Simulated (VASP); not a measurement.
Write the native input for VASP 6.6.1 that does the following.

```
Task                   : single point
Functional             : PBE
Potentials or basis    : VASP PAW PBE potentials, release 64 (In_d, As)
Cutoff                 : 500 eV
k mesh                 : 21 × 21 × 8
Occupations            : gaussian, width 0.1 eV
Spin                   : no spin polarisation
Dipole correction      : no
Further INCAR settings : ALGO = Normal; EDIFF = 1e-06; NBANDS = 36
```

The structure of InAs lies in POSCAR:

```
InAs
1.0
    4.3743937299      0.0000000000      0.0000000000
   -2.1871968650      3.7883360963      0.0000000000
    0.0000000000      0.0000000000     10.7150325723
In As
3 3
Direct
    0.0000000000      0.0000000000      0.0000000000
    0.3333333333      0.6666666667      0.3333333333
    0.6666666667      0.3333333333      0.6666666667
    0.6666666667      0.3333333333      0.4166666667
    0.3333333333      0.6666666667      0.0833333333
    1.0000000000      0.0000000000      0.7500000000
```

These files were run (other wordings do the same):

INCAR

```
SYSTEM = InAs
PREC = Accurate
ENCUT = 500
EDIFF = 1E-6
ISMEAR = 0
SIGMA = 0.1
LREAL = .FALSE.
LASPH = .TRUE.
NELM = 120
ALGO = Normal
ISIF = 2
LWAVE = .FALSE.
LCHARG = .FALSE.
GGA = PE
NBANDS = 36
GGA_COMPAT = .FALSE.
KPAR = 4
```

KPOINTS

```
regular mesh
0
G
  21 21 8
  0 0 0
```

Potentials or basis: VASP PAW PBE potentials, release 64 (In_d, As).

Run with:

```bash
$ cat potpaw_PBE.64/In_d/POTCAR potpaw_PBE.64/As/POTCAR > POTCAR
$ mpirun -np 4 vasp_std > vasp.out
```

It gave:

The pressure is 0.1 GPa. The band gap on the k mesh is zero (filled and empty bands touch).

Caveat: semilocal functionals underestimate gaps, and a narrow one can read as zero; spin-orbit coupling is left out, which moves the levels of the heavy elements.

Wall time 6 min on 4 MPI ranks on AMD EPYC 9R45 96-Core Processor (Zen 5), on a shared host, peak memory 1.5 GiB a rank.
